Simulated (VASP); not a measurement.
# Si6O11 (a cell with a defect) in VASP: a series of runs

Si6O11 (a cell with a defect) is run at these levels: LDA; tasks: single point.

All numbers are computed with VASP 6.6.1; they aren't measurements. Logs are shortened: lines on timing, memory, paths and dates and some standing lists are left out, and cuts for length are marked.

**1. The cell of the first run**

The cell holds a defect, 17 atoms: a = 4.867 Å, b = 5.365 Å, c = 8.429 Å, α = 90.00°, β = 90.00°, γ = 90.00°.

**2. Single point, LDA**

INCAR reads:

```
  PREC = Accurate
  ENCUT = 520
  EDIFF = 1E-7
  ISMEAR = 0
  SIGMA = 0.05
  LREAL = Auto
  LASPH = True
  NELM = 80
  ALGO = Normal
  ISIF = 2
  LWAVE = False
  LCHARG = False
  GGA = CA
  NBANDS = 59
  NELECT = 88.0
```

KPOINTS reads:

```
Automatic mesh
0
Gamma
  4 4 2
```

POSCAR reads:

```
Si6O11
1.0
   -2.4333868794      4.2147497096      0.0000000000
    0.0000000000      0.0000000000      5.3651521237
    7.3001606382      4.2147497096      0.0000000000
Si O
6 11
Direct
    0.7676536602      0.3333333333      0.2323463398
    0.2676536602      0.3333333333      0.7323463398
    0.4646926795      0.6666666667      0.0000000000
    0.9646926795      0.6666666667      0.5000000000
    0.2676536602      0.0000000000      0.2676536602
    0.7676536602      0.0000000000      0.7676536602
    0.0706884960      0.2213245393      0.2055640003
    0.5706884960      0.2213245393      0.7055640003
    0.7730017524      0.5546578727      0.3618737519
    0.2730017524      0.5546578727      0.8618737519
    0.6563097516      0.8879912060      0.9325622479
    0.2438287522      0.8060043970      0.2117352481
    0.7730017524      0.7786754607      0.6381262481
    0.6563097516      0.4453421273      0.0674377521
    0.1563097516      0.4453421273      0.5674377521
    0.5706884960      0.1120087940      0.2944359997
    0.0706884960      0.1120087940      0.7944359997
```

Potentials or basis: VASP PAW LDA potentials, release 64 (Si, O).

The run is started by

```console
$ cat potpaw_LDA.64/Si/POTCAR potpaw_LDA.64/O/POTCAR > POTCAR
$ mpirun -np 1 vasp_std > vasp.out
```

OUTCAR:

```text
PREC = Accurate
   ENCUT = 520
   EDIFF = 1E-7
   ISMEAR = 0
   LREAL = Auto
   LASPH = True
   NELM = 80
   ISIF = 2
   GGA = CA
   NELECT = 88.0

 ion  position               nearest neighbor table
   1  0.768  0.333  0.232-   7 1.61  14 1.61  16 1.61   9 1.61   5 3.03   5 3.03   4 3.03   3 3.03

   2  0.268  0.333  0.732-   8 1.61  15 1.61  17 1.61  10 1.61   6 3.03   6 3.03   3 3.03   4 3.03

   3  0.465  0.667  0.000-  10 1.61  11 1.61  14 1.61  12 2.21   5 3.03   2 3.03   6 3.03   1 3.03

   4  0.965  0.667  0.500-  13 1.61   9 1.61  15 1.61   6 3.03   1 3.03   5 3.03   2 3.03
   5  0.268  0.000  0.268-  12 1.15  16 1.61   7 1.61   3 3.03   1 3.03   1 3.03   4 3.03
   6  0.768  0.000  0.768-  17 1.61  11 1.61   8 1.61  13 1.61   4 3.03   2 3.03   2 3.03   3 3.03

   7  0.071  0.221  0.206-   1 1.61   5 1.61
   8  0.571  0.221  0.706-   2 1.61   6 1.61
   9  0.773  0.555  0.362-   4 1.61   1 1.61
  10  0.273  0.555  0.862-   3 1.61   2 1.61
  11  0.656  0.888  0.933-   6 1.61   3 1.61
  12  0.244  0.806  0.212-   5 1.15   3 2.21
  13  0.773  0.779  0.638-   4 1.61   6 1.61
  14  0.656  0.445  0.067-   1 1.61   3 1.61
  15  0.156  0.445  0.567-   2 1.61   4 1.61
  16  0.571  0.112  0.294-   5 1.61   1 1.61
  17  0.071  0.112  0.794-   6 1.61   2 1.61

 -----------------------------------------------------------------------------
|                                                                             |
|           W    W    AA    RRRRR   N    N  II  N    N   GGGG   !!!           |
|           W    W   A  A   R    R  NN   N  II  NN   N  G    G  !!!           |
|           W    W  A    A  R    R  N N  N  II  N N  N  G       !!!           |
|           W WW W  AAAAAA  RRRRR   N  N N  II  N  N N  G  GGG   !            |
|           WW  WW  A    A  R   R   N   NN  II  N   NN  G    G                |
|           W    W  A    A  R    R  N    N  II  N    N   GGGG   !!!           |
|                                                                             |
|     The distance between some ions is very small. Please check the          |
|     nearest-neighbor list in the OUTCAR file.                               |
|     I HOPE YOU KNOW WHAT YOU ARE DOING!                                     |
|                                                                             |
 -----------------------------------------------------------------------------

  LATTYP: Found a simple orthorhombic cell.
 ALAT       =     4.8667737588
 B/A-ratio  =     1.1024042599
 C/A-ratio  =     1.7320508076

  Lattice vectors:

 A1 = (  -2.4333868794,   4.2147497096,   0.0000000000)
 A2 = (   0.0000000000,   0.0000000000,   5.3651521237)
 A3 = (   7.3001606382,   4.2147497096,   0.0000000000)

Analysis of symmetry for initial positions (statically):
=====================================================================
 Subroutine PRICEL returns:
 Original cell was already a primitive cell.

 Routine SETGRP: Setting up the symmetry group for a
 simple orthorhombic supercell.

 Subroutine GETGRP returns: Found  1 space group operations
 (whereof  1 operations were pure point group operations)
 out of a pool of  8 trial point group operations.

The static configuration has the point symmetry C_1 .

Analysis of symmetry for dynamics (positions and initial velocities):
=====================================================================
 Subroutine PRICEL returns:
 Original cell was already a primitive cell.

 Routine SETGRP: Setting up the symmetry group for a
 simple orthorhombic supercell.

 Subroutine GETGRP returns: Found  1 space group operations
 (whereof  1 operations were pure point group operations)
 out of a pool of  8 trial point group operations.

The dynamic configuration has the point symmetry C_1 .

 Subroutine INISYM returns: Found  1 space group operations
 (whereof  1 operations are pure point group operations),
 and found     1 'primitive' translations

----------------------------------------------------------------------------------------

                                     Primitive cell

  volume of cell :     220.1025

  direct lattice vectors                    reciprocal lattice vectors
    -2.433386879  4.214749710  0.000000000    -0.102737465  0.177946510  0.000000000
     0.000000000  0.000000000  5.365152124     0.000000000  0.000000000  0.186388005
     7.300160638  4.214749710  0.000000000     0.102737465  0.059315503  0.000000000

[... 48 lines left out ...]
 generate k-points for:    4    4    2

 Generating k-lattice:

  Cartesian coordinates                     Fractional coordinates (reciprocal lattice)
    -0.025684366  0.044486627  0.000000000     0.250000000  0.000000000  0.000000000
     0.000000000  0.000000000  0.046597001     0.000000000  0.250000000  0.000000000
     0.051368733  0.029657752  0.000000000    -0.000000000  0.000000000  0.500000000

  Length of vectors
     0.051368733  0.046597001  0.059315503

  Shift w.r.t. Gamma in fractional coordinates (k-lattice)
     0.000000000  0.000000000  0.000000000

 Subroutine IBZKPT returns following result:
 ===========================================

 Found     20 irreducible k-points:

 Following reciprocal coordinates:
            Coordinates               Weight
  0.000000  0.000000  0.000000      1.000000
  0.250000  0.000000  0.000000      2.000000
  0.500000  0.000000  0.000000      1.000000
  0.000000  0.250000  0.000000      2.000000
  0.250000  0.250000  0.000000      2.000000
  0.250000 -0.250000  0.000000      2.000000
[... 12 lines left out ...]
  0.250000  0.500000  0.500000      2.000000
  0.500000  0.500000  0.500000      1.000000
   k-points           NKPTS =     20   k-points in BZ     NKDIM =     20   number of bands    NBANDS=     59
   number of dos      NEDOS =    301   number of ions     NIONS =     17
   total plane-waves  NPLWV =  92160
   dimension x,y,z NGX =    36 NGY =   40 NGZ =   64
   dimension x,y,z NGXF=    72 NGYF=   80 NGZF=  128
   ions per type =               6  11
   NGX,Y,Z   is equivalent  to a cutoff of  12.30, 12.39, 12.62 a.u.
   NGXF,Y,Z  is equivalent  to a cutoff of  24.59, 24.79, 25.24 a.u.
 SYSTEM =  unknown system
   PREC   = accura    normal or accurate (medium, high low for compatibility)
   ISTART =      0    job   : 0-new  1-cont  2-samecut
   ICHARG =      2    charge: 1-file 2-atom 10-const
   ISPIN  =      1    spin polarized calculation?
   LNONCOLLINEAR =      F non collinear calculations
   LSORBIT =      F    spin-orbit coupling
   LASPH  =      T    aspherical Exc in radial PAW
   ENCUT  =  520.0 eV  38.22 Ry    6.18 a.u.   9.05  9.98 15.67*2*pi/ulx,y,z
   NELM   =     80;   NELMIN=  2; NELMDL= -5     # of ELM steps
   EDIFF  = 0.1E-06   stopping-criterion for ELM
   LREAL  =      T    real-space projection
   EDIFFG = 0.1E-05   stopping-criterion for IOM
   NSW    =      0    number of steps for IOM
   IBRION =     -1    ionic relax: 0-MD 1-quasi-New 2-CG
   NFREE  =      0    steps in history (QN), initial steepest desc. (CG)
   ISIF   =      2    stress and relaxation
   ISYM   =      2    0-nonsym 1-usesym 2-fastsym
   POTIM  = 0.5000    time-step for ionic-motion
   TEBEG  =    0.0;   TEEND  =   0.0 temperature during run
   PSTRESS=    0.0 pullay stress
   NELECT =      88.0000    total number of electrons
   NUPDOWN=      -1.0000    fix difference up-down
   EMIN   =  10.00;   EMAX   =-10.00  energy-range for DOS
   EFERMI =   0.00;   METHOD = LEGACY
   ISMEAR =     0;   SIGMA  =   0.05  broadening in eV -4-tet -1-fermi 0-gaus
   EFERMI_NEDOS =   21; number of points for ismear=-14 and -15
   IALGO  =     38    algorithm
   IMIX   =      4    mixing-type and parameters
     AMIX     =   0.40;   BMIX     =  1.00
     AMIX_MAG =   1.60;   BMIX_MAG =  1.00
  volume/ion in A,a.u.               =      12.95        87.37
  Fermi-wavevector in a.u.,A,eV,Ry     =   1.206037  2.279080 19.790026  1.454526
  Thomas-Fermi vector in A             =   2.341716
   LORBIT       =      0    0 simple, 1 ext, 2 COOP (PROOUT), +10 PAW based schemes
   GGA     = CA    functional components
   LHFCALC =     F    Hartree Fock is set to
   AEXX    =    0.0000 exact exchange contribution
   IVDW    =     0    specifies the selected vdW correction
   LEPSILON=     F    determine dielectric tensor
   LRPA    =     F    only Hartree local field effects (RPA)
 non-spin polarized calculation
 Gauss-broadening in eV      SIGMA  =   0.05
  energy-cutoff  :      520.00
  volume of cell :      220.10
 maximum number of plane-waves:      5960
   NGX = 19   NGY = 19   NGZ = 31

 number of electron      88.0000011 magnetization

 Free energy of the ion-electron system (eV)
  ---------------------------------------------------
  ext. energy  EPLUGINS =         0.00000000
  ---------------------------------------------------
  free energy    TOTEN  =      -138.12388980 eV

  energy without entropy =     -138.12388980  energy(sigma->0) =     -138.12388980

 E-fermi :   1.3990     XC(G=0):  -9.5729

 val. band max:        1.1460255521   @ k =   0.0000   0.5000   0.5000
 cond. band min:       1.6527402284   @ k =   0.0000   0.0000   0.0000
 fundamental gap:      0.5067146763
 Fermi energy:         1.3989840965

 k-point     1 :       0.0000    0.0000    0.0000
  band No.  band energies     occupation
      1     -18.8041      2.00000
      2     -18.1377      2.00000
      3     -17.4844      2.00000
      4     -17.1886      2.00000
      5     -17.0636      2.00000
      6     -16.6964      2.00000
[... 1169 lines left out ...]
     55      10.9393      0.00000
     56      11.0223      0.00000
 [bands above 56 left out]

------------------------ aborting loop because EDIFF is reached ----------------------------------------

  FORCE on cell =-STRESS in cart. coord.  units (eV):
  Direction    XX          YY          ZZ          XY          YZ          ZX
  --------------------------------------------------------------------------------------
  -------------------------------------------------------------------------------------
  Total      -19.2201852    -13.2461774     36.5721189      6.5702437     17.4022433     17.8369404
  in kB     -139.9081993    -96.4220068    266.2169616     47.8263327    126.6749772    129.8392389
  external PRESSURE =       9.9622518 kB  Pullay stress =       0.0000000 kB

 VOLUME and BASIS-vectors are now :
 -----------------------------------------------------------------------------
  energy-cutoff  :      520.00
  volume of cell :      220.10
      direct lattice vectors                 reciprocal lattice vectors
    -2.433386879  4.214749710  0.000000000    -0.102737465  0.177946510  0.000000000
     0.000000000  0.000000000  5.365152124     0.000000000  0.000000000  0.186388005
     7.300160638  4.214749710  0.000000000     0.102737465  0.059315503  0.000000000

 POSITION                                       TOTAL-FORCE (eV/Angst)
 -----------------------------------------------------------------------------------
     -0.17183      4.21475      1.78838        -0.457154     -0.521234     -0.081914
      4.69494      4.21475      1.78838         0.945516      1.392038     -0.727174
     -1.13078      1.95856      3.57677        -0.915018      0.077896     -1.078317
      1.30261      6.17331      3.57677         2.636930     -1.544962     -3.855940
      1.30261      2.25619      0.00000        13.611866     15.803455     52.636661
      3.73600      6.47094      0.00000         0.753140      0.342911      1.834078
[... 9 lines left out ...]
      0.76072      3.64628      0.60094         0.995148      0.183027     -0.233620
      5.62750      3.64628      0.60094        -0.339694     -0.182410     -0.146183
 -----------------------------------------------------------------------------------
    total drift:                               -0.005584     -0.023329     -0.004470

  FREE ENERGIE OF THE ION-ELECTRON SYSTEM (eV)
  ---------------------------------------------------
  free  energy   TOTEN  =      -138.1238898038 eV

  energy  without entropy=     -138.1238898038  energy(sigma->0) =     -138.12388980
```

Wall time 9.2 min (1 thread of AMD EPYC 7R43 (Zen 3), shared host); peak memory 0.29 GiB.

Results:

* Free energy: -138.1239 eV
* Largest force: 57.796 eV/Å

Forces on the atoms (eV/Å):
```
Si   -0.457  -0.521  -0.082
Si    0.946   1.392  -0.727
Si   -0.915   0.078  -1.078
Si    2.637  -1.545  -3.856
Si   13.612  15.803  52.637
Si    0.753   0.343   1.834
O     0.870   0.703  -0.086
O    -0.237  -0.209  -0.015
O     0.413   1.055   1.549
O     1.072   0.481   1.082
O     1.731  -0.237  -0.551
O   -18.391 -15.971 -52.413
O    -1.963   0.014  -0.090
O     0.644  -0.430   0.727
O    -1.370  -0.958   1.449
O     0.995   0.183  -0.234
O    -0.340  -0.182  -0.146
```

Caveat: the cell carries a net charge on a neutralising background, which shifts energy and pressure; the cell differs from its parent crystal (atoms taken out, atom 12 moved 0.250 of the way to it and +0.000 Å across, host rigid); the cell is charged against a uniform background, so pressure and absolute levels hang on convention; atoms lie so close that the PAW spheres overlap strongly, which falsifies energies and pressures.

**3. Single point, LDA**

INCAR reads:

```
SYSTEM = Si6O11
  ALGO = Normal
  EDIFF = 1E-6
  ENCUT = 520
  GGA = CA
  ISIF = 2
  ISMEAR = 0
  LASPH = .TRUE.
  LCHARG = .FALSE.
  LREAL = Auto
  LWAVE = .FALSE.
  NBANDS = 59
  NELECT = 88.0
  NELM = 100
  PREC = Accurate
  SIGMA = 0.05
```

KPOINTS reads:

```
k-points
0
G
  4 4 2
  0 0 0
```

POSCAR: that of step 2 with these lines changed.

```diff
@@ -19,3 +19,3 @@
     0.6563097516      0.8879912060      0.9325622479
-    0.2438287522      0.8060043970      0.2117352481
+    0.2333449644      0.7911753148      0.1717939238
     0.7730017524      0.7786754607      0.6381262481
```

Potentials or basis: VASP PAW LDA potentials, release 64 (Si, O).

The run is started by

```console
$ cat potpaw_LDA.64/Si/POTCAR potpaw_LDA.64/O/POTCAR > POTCAR
$ mpirun -np 1 vasp_std > vasp.out
```

Wall time 7.6 min (1 thread of AMD EPYC 7R43 (Zen 3), shared host); peak memory 0.28 GiB.

The run converged. Its results:

| Quantity | Value |
| --- | --- |
| Free energy | -145.8873 eV |
| Largest force | 14.191 eV/Å |

Forces on the atoms (eV/Å):
```
Si   -0.831  -0.866   0.346
Si    1.164   1.523  -0.468
Si    0.550  -0.455  -0.238
Si    2.608  -1.214  -3.366
Si    1.823   4.099  11.715
Si    1.014   0.451   1.577
O     1.032   0.830  -0.280
O    -0.337  -0.218  -0.017
O     0.369   0.919   1.452
O     0.635   0.253   0.700
O     1.156  -0.173  -0.393
O    -7.361  -3.734 -11.543
O    -1.908  -0.035  -0.100
O     0.663  -0.021   0.281
O    -1.413  -1.000   1.318
O     1.254  -0.166  -0.891
O    -0.419  -0.191  -0.092
```

Levels at points of the mesh, in eV from the Fermi level:
```csv
k point,band 41,band 42,band 43,band 44,band 45,band 46,band 47,band 48
"(0.00, 0.00, 0.00)",-1.03,-0.83,-0.40,-0.09,0.02,4.18,6.09,6.48
"(0.50, 0.00, 0.00)",-0.99,-0.78,-0.36,-0.14,0.18,4.11,6.39,6.49
"(0.00, 0.50, 0.00)",-0.98,-0.70,-0.46,-0.07,0.24,4.02,6.25,6.64
"(0.50, 0.50, 0.00)",-1.00,-0.74,-0.69,-0.53,0.29,4.13,6.46,6.67
"(0.00, 0.00, 0.50)",-1.00,-0.83,-0.38,-0.09,0.19,4.03,5.91,6.87
"(0.50, 0.00, 0.50)",-0.98,-0.76,-0.37,-0.15,0.13,4.16,6.27,6.66
"(0.00, 0.50, 0.50)",-0.98,-0.75,-0.51,-0.06,0.26,4.01,6.23,6.68
"(0.50, 0.50, 0.50)",-0.92,-0.71,-0.66,-0.43,0.18,4.13,6.50,6.73
```

Caveat: the cell carries a net charge on a neutralising background, which shifts energy and pressure; the cell differs from its parent crystal (atoms taken out, atom 12 moved 0.125 of the way to it and -0.125 Å across, host rigid); the cell is charged against a uniform background, so pressure and absolute levels hang on convention.

**4. Single point, LDA**

INCAR reads:

```
ALGO = Normal
EDIFF = 1E-6
ENCUT = 520
ISIF = 2
ISMEAR = 0
LASPH = True
LCHARG = False
LREAL = Auto
LWAVE = False
NBANDS = 59
NELECT = 88.0
NELM = 80
PREC = Accurate
SIGMA = 0.05
```

KPOINTS reads:

```
k-points
0
Gamma
  4 4 2
```

POSCAR: that of step 3 with these lines changed.

```diff
@@ -19,3 +19,3 @@
     0.6563097516      0.8879912060      0.9325622479
-    0.2333449644      0.7911753148      0.1717939238
+    0.1248583882      0.8435039595      0.3127382749
     0.7730017524      0.7786754607      0.6381262481
```

The run is started by

```console
$ cat potpaw_LDA.64/Si/POTCAR potpaw_LDA.64/O/POTCAR > POTCAR
$ mpirun -np 1 vasp_std > vasp.out
```

Run time: 7.6 min. Hardware: 1 thread of AMD EPYC 7R43 (Zen 3), shared host; peak memory 0.27 GiB.

The run converged. Its results:

- Free energy: -138.4942 eV
- Largest force: 55.559 eV/Å

Forces in eV/Å, atoms in the order of the input:
```
Si    0.474   1.371   0.471
Si   -0.062   0.216  -1.044
Si   -4.500  -0.063  -2.000
Si   -1.007  -1.709  -1.897
Si  -30.314  18.162  42.410
Si   -0.671  -0.114   1.710
O    -1.222   0.123   1.111
O     0.105  -0.063   0.041
O     0.509  -0.906  -0.849
O     1.585   0.915   1.591
O     2.512   0.008  -0.783
O    33.747 -15.553 -41.304
O    -1.427   0.218   0.168
O     0.589  -1.055   1.168
O    -0.794  -0.406   1.223
O     0.402  -1.128  -1.752
O     0.075  -0.016  -0.265
```

Levels at points of the mesh, in eV from the Fermi level:
| k point | band 41 | band 42 | band 43 | band 44 | band 45 | band 46 | band 47 | band 48 |
| --- | --- | --- | --- | --- | --- | --- | --- | --- |
| (0.00, 0.00, 0.00) | -1.03 | -0.81 | -0.69 | -0.28 | 0.31 | 4.00 | 5.44 | 6.52 |
| (0.50, 0.00, 0.00) | -1.03 | -0.81 | -0.62 | -0.47 | 0.58 | 4.23 | 5.63 | 6.68 |
| (0.00, 0.50, 0.00) | -0.95 | -0.76 | -0.70 | -0.26 | 0.55 | 4.28 | 5.18 | 6.80 |
| (0.50, 0.50, 0.00) | -1.07 | -1.00 | -0.88 | -0.77 | 0.56 | 4.45 | 5.63 | 6.82 |
| (0.00, 0.00, 0.50) | -0.96 | -0.88 | -0.65 | -0.29 | 0.45 | 3.86 | 5.53 | 6.45 |
| (0.50, 0.00, 0.50) | -1.04 | -0.81 | -0.63 | -0.48 | 0.53 | 4.28 | 5.66 | 6.70 |
| (0.00, 0.50, 0.50) | -0.93 | -0.90 | -0.72 | -0.25 | 0.56 | 4.28 | 5.24 | 6.77 |
| (0.50, 0.50, 0.50) | -1.08 | -1.01 | -0.89 | -0.70 | 0.47 | 4.47 | 5.71 | 6.87 |

Caveat: the cell carries a net charge on a neutralising background, which shifts energy and pressure; the cell differs from its parent crystal (atoms taken out, atom 12 moved 0.625 of the way to it and -0.375 Å across, host rigid); the cell is charged against a uniform background, so pressure and absolute levels hang on convention; atoms lie so close that the PAW spheres overlap strongly, which falsifies energies and pressures.
